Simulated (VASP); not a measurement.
# Be3Cl (I4/mmm) in VASP: further runs

Runs on Be3Cl. Level: PBE. Tasks: single point.

Everything below comes from runs of VASP 6.6.1. Logs are shortened: lines on timing, memory, paths and dates and some standing lists are left out, and cuts for length are marked.

## 1. The cell of the first run

It takes space group I4/mmm (No. 139, tetragonal). The conventional cell has a = 3.210 Å, b = 3.210 Å, c = 9.563 Å, α = 90.00°, β = 90.00°, γ = 90.00°. Within 3.0 Å of Be (site symmetry 4mm) lie 5 Be at 2.28 to 2.50 Å and 1 Cl at 2.28 Å. Within 3.0 Å of Be (site symmetry 4/mmm) lie 4 Cl at 2.27 Å and 2 Be at 2.50 Å. Within 3.0 Å of Cl (site symmetry 4/mmm) lie 6 Be at 2.27 to 2.28 Å.

The cell was generated, and may not be a known phase.

## 2. Single point, PBE

INCAR reads:

```
ALGO     = Normal         # electronic algorithm
EDIFF    = 1E-6           # SCF threshold, eV
ENCUT    = 600            # plane-wave cutoff, eV
GGA      = PE             # functional
GGA_COMPAT= False        
ISIF     = 2              # what is computed and relaxed
ISMEAR   = 0              # smearing method
LASPH    = True           # aspherical terms in the spheres
LCHARG   = False          # write CHGCAR
LREAL    = False          # projectors in reciprocal space
LWAVE    = False          # write WAVECAR
NBANDS   = 14             # bands
NELM     = 120            # most SCF steps
PREC     = Accurate       # precision mode
SIGMA    = 0.2            # smearing width, eV
```

KPOINTS reads:

```
k-points
0
Gamma
  7 7 7
```

POSCAR reads:

```
Be3Cl
1.0
   -1.6049086685      1.6049086685      4.7815175407
    1.6049086685     -1.6049086685      4.7815175407
    1.6049086685      1.6049086685     -4.7815175407
Be Cl
3 1
Direct
    0.7614120309      0.7614120309      0.0000000000
    0.2385879691      0.2385879691      0.0000000000
    0.5000000000      0.5000000000      0.0000000000
    0.0000000000      0.0000000000      0.0000000000
```

Potentials or basis: VASP PAW PBE potentials, release 64 (Be, Cl).

Command:

```bash
$ cat potpaw_PBE.64/Be/POTCAR potpaw_PBE.64/Cl/POTCAR > POTCAR
$ mpirun -np 1 vasp_std > vasp.out
```

OUTCAR:

```text
EDIFF = 1E-6
   ENCUT = 600
   GGA = PE
   ISIF = 2
   ISMEAR = 0
   LASPH = True
   LREAL = False
   NELM = 120
   PREC = Accurate

 ion  position               nearest neighbor table
   1  0.761  0.761  0.000-   2 2.28   2 2.28   2 2.28   2 2.28   4 2.28
   2  0.239  0.239  0.000-   1 2.28   1 2.28   1 2.28   1 2.28   4 2.28
   3  0.500  0.500  0.000-   4 2.27   4 2.27   4 2.27   4 2.27
   4  0.000  0.000  0.000-   3 2.27   3 2.27   3 2.27   3 2.27   2 2.28   1 2.28

  LATTYP: Found a body centered tetragonal cell.
 ALAT       =     3.2098173370
 C/A-ratio  =     2.9793081903

  Lattice vectors:

 A1 = (  -1.6049086685,   1.6049086685,   4.7815175407)
 A2 = (   1.6049086685,  -1.6049086685,   4.7815175407)
 A3 = (   1.6049086685,   1.6049086685,  -4.7815175407)

Analysis of symmetry for initial positions (statically):
=====================================================================
 Subroutine PRICEL returns:
 Original cell was already a primitive cell.

 Routine SETGRP: Setting up the symmetry group for a
 body centered tetragonal supercell.

 Subroutine GETGRP returns: Found 16 space group operations
 (whereof 16 operations were pure point group operations)
 out of a pool of 16 trial point group operations.

The static configuration has the point symmetry D_4h.

Analysis of symmetry for dynamics (positions and initial velocities):
=====================================================================
 Subroutine PRICEL returns:
 Original cell was already a primitive cell.

 Routine SETGRP: Setting up the symmetry group for a
 body centered tetragonal supercell.

 Subroutine GETGRP returns: Found 16 space group operations
 (whereof 16 operations were pure point group operations)
 out of a pool of 16 trial point group operations.

The dynamic configuration has the point symmetry D_4h.

 Subroutine INISYM returns: Found 16 space group operations
 (whereof 16 operations are pure point group operations),
 and found     1 'primitive' translations

----------------------------------------------------------------------------------------

                                     Primitive cell

  volume of cell :      49.2636

  direct lattice vectors                    reciprocal lattice vectors
    -1.604908669  1.604908669  4.781517541     0.000000000  0.311544208  0.104569312
[... 100 lines left out ...]
   PSTRESS=    0.0 pullay stress
   NELECT =      13.0000    total number of electrons
   NUPDOWN=      -1.0000    fix difference up-down
   EMIN   =  10.00;   EMAX   =-10.00  energy-range for DOS
   EFERMI =   0.00;   METHOD = LEGACY
   ISMEAR =     0;   SIGMA  =   0.20  broadening in eV -4-tet -1-fermi 0-gaus
   EFERMI_NEDOS =   21; number of points for ismear=-14 and -15
   IALGO  =     38    algorithm
   IMIX   =      4    mixing-type and parameters
     AMIX     =   0.40;   BMIX     =  1.00
     AMIX_MAG =   1.60;   BMIX_MAG =  1.00
  volume/ion in A,a.u.               =      12.32        83.11
  Fermi-wavevector in a.u.,A,eV,Ry     =   1.050059  1.984324 15.002117  1.102624
  Thomas-Fermi vector in A             =   2.185047
   LORBIT       =      0    0 simple, 1 ext, 2 COOP (PROOUT), +10 PAW based schemes
   GGA     = PE    functional components
   LHFCALC =     F    Hartree Fock is set to
   AEXX    =    0.0000 exact exchange contribution
   IVDW    =     0    specifies the selected vdW correction
   LEPSILON=     F    determine dielectric tensor
   LRPA    =     F    only Hartree local field effects (RPA)
 non-spin polarized calculation
 Gauss-broadening in eV      SIGMA  =   0.20
  energy-cutoff  :      600.00
  volume of cell :       49.26
 maximum number of plane-waves:      1663
 NGX is ok and might be reduce to    42

 number of electron      13.0000000 magnetization

 Free energy of the ion-electron system (eV)
  ---------------------------------------------------
  ext. energy  EPLUGINS =         0.00000000
  ---------------------------------------------------
  free energy    TOTEN  =       -10.53040292 eV

  energy without entropy =      -10.51288224  energy(sigma->0) =      -10.52164258

 E-fermi :   6.3492     XC(G=0):  -9.9347

 val. band max:        6.3468852473   @ k =   0.4286   0.4286   0.0000
 cond. band min:       6.4262046860   @ k =  -0.2857  -0.4286   0.1429
 fundamental gap:      0.0793194387
 Fermi energy:         6.3492480233

 k-point     1 :       0.0000    0.0000    0.0000
  band No.  band energies     occupation
      1     -13.4662      2.00000
      2      -2.5647      2.00000
      3      -0.2391      2.00000
      4      -0.2391      2.00000
      5      -0.1370      2.00000
      6       6.1942      1.72699
      7       7.1451      0.00000
      8       8.1460      0.00000
      9       8.1460      0.00000
     10      10.1545      0.00000
     11      14.0784      0.00000
     12      14.1090      0.00000
     13      14.1091      0.00000
     14      14.1733      0.00000
[... 377 lines left out ...]
      1     -12.4975      2.00000
      2      -3.2252      2.00000
      3      -1.9383      2.00000
      4      -1.5539      2.00000
      5       2.6855      2.00000
      6       4.0934      2.00000
      7       5.2420      2.00000
      8       7.4760      0.00000
      9       8.5833      0.00000
     10      10.3707      0.00000
     11      10.7915      0.00000
     12      11.6302      0.00000
     13      12.1632      0.00000
     14      14.4979      0.00000

 [... further k-points ...]

------------------------ aborting loop because EDIFF is reached ----------------------------------------

  FORCE on cell =-STRESS in cart. coord.  units (eV):
  Direction    XX          YY          ZZ          XY          YZ          ZX
  --------------------------------------------------------------------------------------
  -------------------------------------------------------------------------------------
  Total       -0.0038806     -0.0038806      0.1517579      0.0000000     -0.0000000      0.0000000
  in kB       -0.1262066     -0.1262066      4.9355494      0.0000000     -0.0000000      0.0000000
  external PRESSURE =       1.5610454 kB  Pullay stress =       0.0000000 kB

 VOLUME and BASIS-vectors are now :
 -----------------------------------------------------------------------------
  energy-cutoff  :      600.00
  volume of cell :       49.26
      direct lattice vectors                 reciprocal lattice vectors
    -1.604908669  1.604908669  4.781517541     0.000000000  0.311544208  0.104569312
     1.604908669 -1.604908669  4.781517541     0.311544208  0.000000000  0.104569312
     1.604908669  1.604908669 -4.781517541     0.311544208  0.311544208  0.000000000

 POSITION                                       TOTAL-FORCE (eV/Angst)
 -----------------------------------------------------------------------------------
      0.00000      0.00000      7.28141         0.000000      0.000000     -0.016562
      0.00000      0.00000      2.28163        -0.000000     -0.000000      0.016562
      0.00000      0.00000      4.78152        -0.000000     -0.000000     -0.000000
      0.00000      0.00000      0.00000        -0.000000     -0.000000     -0.000000
 -----------------------------------------------------------------------------------
    total drift:                                0.000000      0.000000     -0.000000

  FREE ENERGIE OF THE ION-ELECTRON SYSTEM (eV)
  ---------------------------------------------------
  free  energy   TOTEN  =       -10.5304029215 eV

  energy  without entropy=      -10.5128822376  energy(sigma->0) =      -10.52164258
```

OSZICAR:

```text
N       E                     dE             d eps       ncg     rms          rms(c)
DAV:   1     0.332105982714E+02    0.33211E+02   -0.53026E+03  1120   0.824E+02
DAV:   2    -0.847425343697E+01   -0.41685E+02   -0.38031E+02  1548   0.145E+02
DAV:   3    -0.112782651471E+02   -0.28040E+01   -0.27809E+01  1528   0.350E+01
DAV:   4    -0.113077498264E+02   -0.29485E-01   -0.29467E-01  1386   0.441E+00
DAV:   5    -0.113082325257E+02   -0.48270E-03   -0.48263E-03  1564   0.557E-01    0.850E+00
DAV:   6    -0.105841483991E+02    0.72408E+00   -0.11510E+00  1390   0.584E+00    0.706E+00
DAV:   7    -0.105363292133E+02    0.47819E-01   -0.28945E-01  1552   0.259E+00    0.470E+00
DAV:   8    -0.105339968162E+02    0.23324E-02   -0.57833E-02  1402   0.142E+00    0.164E+00
DAV:   9    -0.105303818022E+02    0.36150E-02   -0.98794E-03  1464   0.561E-01    0.172E-01
DAV:  10    -0.105304065192E+02   -0.24717E-04   -0.87751E-04  1474   0.197E-01    0.397E-02
DAV:  11    -0.105304029351E+02    0.35841E-05   -0.33204E-05  1510   0.333E-02    0.172E-02
DAV:  12    -0.105304029215E+02    0.13600E-07   -0.44678E-06  1438   0.146E-02
   1 F= -.10530403E+02 E0= -.10521643E+02  d E =-.175207E-01
```

It took 55 s on 1 thread of Intel Xeon (Emerald Rapids), shared host; peak memory 0.24 GiB.

Results:

```yaml
Free_energy: -10.5304 eV
Pressure: 0.2 GPa
Largest_force: 0.017 eV/Å
Band_gap_on_the_k_mesh: zero (an odd number of electrons rules out a gap without spin polarisation)
```

Forces in eV/Å, atoms in the order of the input:
```
Be   0.000  0.000 -0.017
Be   0.000  0.000  0.017
Be   0.000  0.000  0.000
Cl   0.000  0.000  0.000
```

Levels at points of the mesh, in eV from the Fermi level:
| k point | band 4 | band 5 | band 6 | band 7 | band 8 | band 9 |
| --- | --- | --- | --- | --- | --- | --- |
| (0.00, 0.00, 0.00) | -6.59 | -6.49 | -0.16 | 0.80 | 1.80 | 1.80 |

## 3. Single point, PBE

This run uses another cell than the first one, of 14.36 Å³/atom.

INCAR reads:

```
PREC = Accurate ; ENCUT = 600
EDIFF = 1E-6 ; ISMEAR = 0
SIGMA = 0.2 ; LREAL = False
LASPH = True ; NELM = 120
ALGO = Normal ; ISIF = 2
LWAVE = False ; LCHARG = True
GGA = PE ; LELF = True
LVHAR = True ; NBANDS = 14
GGA_COMPAT = False
```

KPOINTS reads:

```
Automatic mesh
0
Gamma
  7 7 7
```

POSCAR reads:

```
Be3Cl
1.0
   -1.5102077530      1.5102077530      6.2980285349
    1.5102077530     -1.5102077530      6.2980285349
    1.5102077530      1.5102077530     -6.2980285349
Be Cl
3 1
Direct
    0.5000000000      0.5000000000      0.0000000000
    0.7500000000      0.2500000000      0.5000000000
    0.2500000000      0.7500000000      0.5000000000
    0.0000000000      0.0000000000      0.0000000000
```

Potentials or basis: VASP PAW PBE potentials, release 64 (Be, Cl).

Command:

```bash
$ cat potpaw_PBE.64/Be/POTCAR potpaw_PBE.64/Cl/POTCAR > POTCAR
$ mpirun -np 1 vasp_std > vasp.out
```

Wall time 2 min (1 thread of Intel Xeon 8481C, shared host); peak memory 0.38 GiB.

The run converged. Its results:

```yaml
Free_energy: -10.2527 eV
Pressure: 0.1 GPa
Band_gap_on_the_k_mesh: zero (an odd number of electrons rules out a gap without spin polarisation)
```

Stress tensor (GPa, compression positive):
```
0.19 0.00 0.00
0.00 0.19 0.00
0.00 0.00 0.01
```

Levels at points of the mesh, in eV from the Fermi level:
```tsv
k point	band 4	band 5	band 6	band 7	band 8	band 9
(0.00, 0.00, 0.00)	-6.34	-6.34	-0.58	0.80	3.17	3.17
```

The gap in the log of VASP goes by the Fermi energy; the results here count the filled bands.